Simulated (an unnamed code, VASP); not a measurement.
**TaOF in VASP and in the unnamed code**

```
Ta O F
1.0
     3.54043    0.00000    0.00000
     0.00000    3.54043    0.00000
     0.00000    0.00000    6.30157
Ta O F
2 2 2
Cartesian
  0.0000 1.7702 1.3611
  1.7702 0.0000 4.9404
  0.0000 1.7702 4.1968
  1.7702 0.0000 2.1047
  0.0000 0.0000 0.0000
  1.7702 1.7702 0.0000
```

Change from the starting cell: species swapped into the TbMnSi type (P4/nmm, No. 129).

Alike in both runs: task relaxation of cell and atoms; functional PBE; k mesh 6 × 6 × 4; occupations gaussian, width 0.1 eV; collinear spin.

```csv
,VASP,unnamed code
version,VASP 6.6.1,unnamed code
potentials or method,"VASP PAW PBE potentials, release 64 (Ta_pv, O, F)","scalar-relativistic, plane waves, PAW"
plane-wave cutoff (eV),600,420
valence electrons in the cell,48,52
```

```tsv
	VASP	unnamed code	unnamed code less VASP
gap on the k mesh at the Fermi level, each at its own relaxed structure (eV)	none	none	-
net moment per atom (μB)	0.00	0.00	0.000
relaxed volume (Å³/atom)	10.00	10.00	-0.004
relaxed length of the cell vector where the two differ most in proportion (Å)	5.877	5.873	-0.0042
```

A gap of «none» marks a metal or a gap that the smearing closes. VASP's potentials hold 48 valence electrons a cell and the unnamed code's 52, so a difference there can come from the potentials and not from the codes. The unnamed code's warnings: seeded moment not kept.

Spin-orbit coupling is off throughout. Noted on VASP's run: the volume moved by over 15 %.

Run times:

|  | VASP | unnamed code |
| --- | --- | --- |
| wall time | not given | 92 s |
| run on | 1 core | 1 thread |
| processor | virtual AMD Turin | Intel Xeon 6975P-C (Granite Rapids) |
| launch command | `mpirun -np 1 vasp_std > vasp.out` | `dft run input.yaml --threads 1 --pin off --max-ram 2560MiB --backend cpu --events-out ev --progress --plain --runs-dir out` |

Each time is that of a single run on a host shared with other jobs, which can slow it. The unnamed code's time covers its whole relaxation, of 14 steps. The unnamed code was a development build. These times show the scale of the cost.
